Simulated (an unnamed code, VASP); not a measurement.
CoPtO2: VASP beside the unnamed code

Contents of INCAR:

```
ALGO = Normal
EDIFF = 1E-6
ENCUT = 600
GGA = PS
GGA_COMPAT = F
ISIF = 2
ISMEAR = 0
LASPH = T
LCHARG = T
LELF = T
LREAL = F
LVHAR = T
LWAVE = F
NBANDS = 24
NELM = 120
PREC = Accurate
SIGMA = 0.15
```

KPOINTS

```
k-points
0
Gamma
  18 18 18
```

Contents of POSCAR:

```
CoPtO2
1.0
    1.4050915613      0.8112299911      5.8988731690
   -1.4050915613      0.8112299911      5.8988731690
    0.0000000000     -1.6224599823      5.8988731690
Co Pt O
1 1 2
Direct
    0.5000000000      0.5000000000      0.5000000000
    0.0000000000      0.0000000000      0.0000000000
    0.8569458696      0.8569458696      0.9493980728
    0.1122367293      0.1122367293      0.1122367293
```

Input for the unnamed code:

```yaml
crystal:
  lattice:
    - [1.4050915613, 0.8112299911, 5.898873169]
    - [-1.4050915613, 0.8112299911, 5.898873169]
    - [0.0, -1.6224599823, 5.898873169]
  atoms:
    - { symbol: Co, position: [0.5, 0.5, 0.5] }
    - { symbol: Pt, position: [0.0, 0.0, 0.0] }
    - { symbol: O, position: [0.8569458696, 0.8569458696, 0.9493980728] }
    - { symbol: O, position: [0.1122367293, 0.1122367293, 0.1122367293] }
basis:
  ecutwfc: 420
kpoints:
  mp_grid: { grid: [18, 18, 18] }
hamiltonian:
  xc: pbesol
scf:
  occupations: { method: gaussian, width: 0.15 }
output:
  forces: true
  stress: true
  eigenvalues: true
  write_density: true
  write_potential: true
  elf: true
  volumetric_format: npy
```

Alike in both runs: task single point; functional PBEsol; k mesh 18 × 18 × 18; occupations gaussian, width 0.15 eV; no spin polarisation.

```csv
,VASP,unnamed code
version,VASP 6.6.1,unnamed code
potentials or method,"VASP PAW PBE potentials, release 64 (Co, Pt, O)","scalar-relativistic, plane waves, PAW"
plane-wave cutoff (eV),600,420
valence electrons in the cell,31,47
```

|  | VASP | unnamed code | unnamed code less VASP |
| --- | --- | --- | --- |
| gap on the k mesh at the Fermi level (eV) | none | none | - |
| pressure (GPa) | 1.9 | 2.0 | +0.02 |
| traceless stress, the component that is largest in VASP (GPa) | 7.22 | 7.18 | -0.045 |
| rms of the force components (eV/Å) | 1.194 | 1.186 | -0.0079 |

VASP's potentials were made for PBE, not for PBEsol. Atom by atom the forces differ by 0.011 eV/Å (rms over components). A gap of «none» marks a metal or a gap that the smearing closes. VASP's potentials hold 31 valence electrons a cell and the unnamed code's 47, so a difference there can come from the potentials and not from the codes.

Spin-orbit coupling is off throughout.

Cost of the runs:

|  | VASP | unnamed code |
| --- | --- | --- |
| wall time | not given | 53 s |
| run on | 1 core | 2 threads |
| processor | Intel Xeon 6975P-C (Granite Rapids) | Intel Xeon 6975P-C (Granite Rapids) |
| launch command | `mpirun -np 1 vasp_std > vasp.out` | `dft run input.yaml --threads 2 --pin off --max-ram 5120MiB --backend cpu --events-out ev --progress --plain --runs-dir out` |

Each time is that of a single run on a host shared with other jobs, which can slow it. A time includes anything else that the run computed. The unnamed code was a development build.
